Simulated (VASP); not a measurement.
A run of VASP 6.6.1 is set up as follows.

INCAR

```
SYSTEM = Rb2Se3I
PREC = Accurate ; ENCUT = 500
EDIFF = 1E-6 ; ISMEAR = 0
SIGMA = 0.2 ; LREAL = .FALSE.
LASPH = .TRUE. ; NELM = 120
ALGO = Normal ; ISIF = 2
LWAVE = .FALSE. ; LCHARG = .FALSE.
GGA = PE ; NBANDS = 30
GGA_COMPAT = .FALSE.
```

File KPOINTS:

```
Automatic mesh
0
G
  4 4 2
  0 0 0
```

The input POSCAR:

```
Rb2Se3I
1.0
    4.2780832666      0.0000000000      0.0000000000
    0.0000000000      4.2780832666      0.0000000000
    0.0000000000      0.0000000000     11.6984152793
Rb Se I
2 3 1
Direct
    0.0000000000      0.5000000000      0.7533647841
    0.5000000000      0.0000000000      0.2466352159
    0.5000000000      0.5000000000      0.0000000000
    0.0000000000      0.5000000000      0.4801642979
    0.5000000000      0.0000000000      0.5198357021
    0.0000000000      0.0000000000      0.0000000000
```

Potentials or basis: VASP PAW PBE potentials, release 64 (Rb_sv, Se, I).

Launch:

```console
$ cat potpaw_PBE.64/Rb_sv/POTCAR potpaw_PBE.64/Se/POTCAR potpaw_PBE.64/I/POTCAR > POTCAR
$ mpirun -np 1 vasp_std > vasp.out
```

Task: Predict the band gap on the k mesh.

Result: Zero (an odd number of electrons rules out a gap without spin polarisation).

Task: What does it give for the pressure?

Result: 0.1 GPa.

Task: Predict the largest force.

Result: 0.049 eV/Å.

Forces in eV/Å, atoms in the order of the input:
```
Rb   0.000  0.000 -0.025
Rb   0.000  0.000  0.025
Se   0.000  0.000  0.000
Se   0.000  0.000  0.049
Se   0.000  0.000 -0.049
I    0.000  0.000  0.000
```

Caveat: the k points lie up to 0.37 Å⁻¹ apart, too coarse for converged energies and pressures of a metal; spin-orbit coupling is left out, which moves the levels of the heavy elements; an odd number of electrons without spin polarisation forces a metal; a magnetic or distorted state may lie lower.

Time and hardware: the PBE single point behind this (6 atoms in its input) needed 91 s (wall time) on one MPI rank of Intel Xeon 8481C. The host was shared with other jobs.
